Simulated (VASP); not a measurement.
# EuS: single point with PBEsol+U

EuS:

```
CELL_PARAMETERS angstrom
0.00000 2.97850 2.97850
2.97850 0.00000 2.97850
2.97850 2.97850 0.00000
ATOMIC_POSITIONS crystal
Eu 0.00000 0.00000 0.00000
S 0.50000 0.50000 0.50000
```

```json
{
  "Program": "VASP 6.6.1",
  "Task": "single point",
  "Functional": "PBEsol",
  "Potentials or basis": "VASP PAW PBE potentials, release 64 (Eu, S)",
  "Cutoff": "520 eV",
  "k mesh": "8 × 8 × 8",
  "Occupations": "fermi-dirac, width 0.05 eV",
  "Spin": "collinear spin, ferromagnetic start",
  "Starting moments": "[7.0, 0.0] μB",
  "Hubbard terms": "Eu f U = 8.0 eV",
  "Dipole correction": "no",
  "k mesh for the DOS": "12 × 12 × 12",
  "Occupations for the DOS": "tetrahedron",
  "Further INCAR settings": "ALGO = Normal; EDIFF = 1e-06"
}
```

The net moment is 7.00 μB per cell, the site moments are Eu +6.75; S -0.06 μB and the valence electrons inside the program's atomic spheres are Eu 14.88; S 3.74.

Levels at points of the mesh, in eV from the valence-band top:
Spin up:
```
           k point  band 12  band 13  band 14  band 15  band 16  band 17  band 18  band 19
(0.00, 0.00, 0.00)    -0.82     0.00     0.00     0.00     2.36     2.75     2.75     2.75
(0.50, 0.00, 0.00)    -0.85    -0.85    -0.83    -0.82     4.39     4.95     5.45     5.45
(0.50, 0.50, 0.00)    -0.87    -0.84    -0.38    -0.38     0.78     4.82     4.85     6.53
```
Spin down:
| k point | band 5 | band 6 | band 7 | band 8 | band 9 | band 10 | band 11 | band 12 |
| --- | --- | --- | --- | --- | --- | --- | --- | --- |
| (0.00, 0.00, 0.00) | -11.94 | -1.02 | -1.02 | -1.02 | 2.77 | 3.37 | 3.37 | 3.37 |
| (0.50, 0.00, 0.00) | -10.86 | -3.68 | -2.23 | -2.23 | 4.59 | 5.59 | 6.39 | 6.39 |
| (0.50, 0.50, 0.00) | -11.59 | -2.21 | -1.39 | -1.39 | 1.27 | 5.39 | 5.68 | 7.21 |

Eigenvalues of the final occupation matrices:
```
    site  spin  trace                         eigenvalues
site 1 f     1   6.85  0.98 0.98 0.98 0.98 0.98 0.98 0.98
site 1 f     2   0.01  0.00 0.00 0.00 0.00 0.00 0.00 0.00
```

It took 5.5 min on 1 thread of Oxide Virtual Turin-like Processor (shared host), peak memory 0.25 GiB.

Caveat: spin-orbit coupling is left out, which moves the levels of the heavy elements; a cell with one magnetic atom can't hold antiferromagnetic order, which such compounds often take. The state reached can hang on the start; a lower one may exist.
